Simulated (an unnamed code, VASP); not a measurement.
Two plane-wave programs on PtSO

File POSCAR:

```
PtSO
1.0
    3.4264874257      0.0000000000      0.0000000000
   -1.7132437129      2.9674251564      0.0000000000
    0.0000000000      0.0000000000     29.1078253048
Pt O S
1 1 1
Direct
    0.0000000000      0.0000000000      0.3118285091
    0.3333333333      0.6666666667      0.3433887756
    0.6666666667      0.3333333333      0.2723683289
```

File INCAR.step1:

```
PREC = Accurate
ENCUT = 520
EDIFF = 1E-5
ISMEAR = 0
SIGMA = 0.01
LREAL = F
LASPH = T
NELM = 60
ALGO = Normal
ISIF = 2
LWAVE = T
LCHARG = F
LDIPOL = T
IDIPOL = 3
DIPOL = 0.5 0.5 0.309
GGA = PE
NBANDS = 18
```

Contents of INCAR.step2:

```
PREC = Accurate
ENCUT = 520
EDIFF = 1E-6
ISMEAR = 0
SIGMA = 0.01
LREAL = F
LASPH = T
NELM = 60
ALGO = Normal
ISIF = 2
LWAVE = F
LCHARG = F
LDIPOL = T
IDIPOL = 3
DIPOL = 0.5 0.5 0.309
GGA = PE
LHFCALC = T
HFSCREEN = 0.2079
PRECFOCK = Normal
ISTART = 1
NBANDS = 18
```

KPOINTS

```
regular mesh
0
Gamma
  6 6 1
```

Input for the unnamed code:

```yaml
crystal:
  lattice:
    - [3.4264874257, 0.0, 0.0]
    - [-1.7132437129, 2.9674251564, 0.0]
    - [0.0, 0.0, 29.1078253048]
  atoms:
    - { symbol: Pt, position: [0.0, 0.0, 0.3118285091] }
    - { symbol: O, position: [0.3333333333, 0.6666666667, 0.3433887756] }
    - { symbol: S, position: [0.6666666667, 0.3333333333, 0.2723683289] }
  periodic: [true, true, false]
kpoints:
  mp_grid: { grid: [6, 6, 1] }
  band_path:
    path:
      - [0.0, 0.0, 0.0]
      - [0.5, 0.0, 0.0]
      - [0.3333333333, 0.3333333333, 0.0]
      - [-0.005208, 0.171875, 0.0]
    npoints: 1
hamiltonian:
  xc: hse06
scf:
  occupations: { method: fixed }
  n_extra_bands: 4
output:
  forces: true
  stress: true
  eigenvalues: true
```

Change from the starting cell: hydrostatic strain +2.5%.

Alike in both runs: task single point; functional HSE06; k mesh 6 × 6 × 1; no spin polarisation.

```csv
,VASP,unnamed code
version,VASP 6.6.1,unnamed code
potentials or method,"VASP PAW PBE potentials, release 64 (Pt, O, S)","plane waves, PAW"
plane-wave cutoff (eV),520,420
occupations,"gaussian, width 0.01 eV",fixed
valence electrons in the cell,22,30
```

|  | VASP | unnamed code | unnamed code less VASP |
| --- | --- | --- | --- |
| gap on the k mesh at the Fermi level (eV) | 2.46 | 2.50 | +0.035 |
| rms of the force components (eV/Å) | 0.163 | 0.179 | +0.0166 |

Atom by atom the forces differ by 0.024 eV/Å (rms over components). VASP's potentials hold 22 valence electrons a cell and the unnamed code's 30, so a difference there can come from the potentials and not from the codes. The unnamed code's warnings: stress exchange threshold loose, stress scf threshold loose.

Neither program's run includes spin-orbit coupling.

Run times:

- unnamed code: 82 s of wall time on 4 threads of an Arm Neoverse V2, started by `dft run input.yaml --threads 4 --pin off --max-ram 5529MiB --backend cpu --events-out ev --progress --plain --runs-dir out`.

Each run was timed once on a shared host, so it is rough. A time includes anything else that the run computed. The unnamed code was a development build.
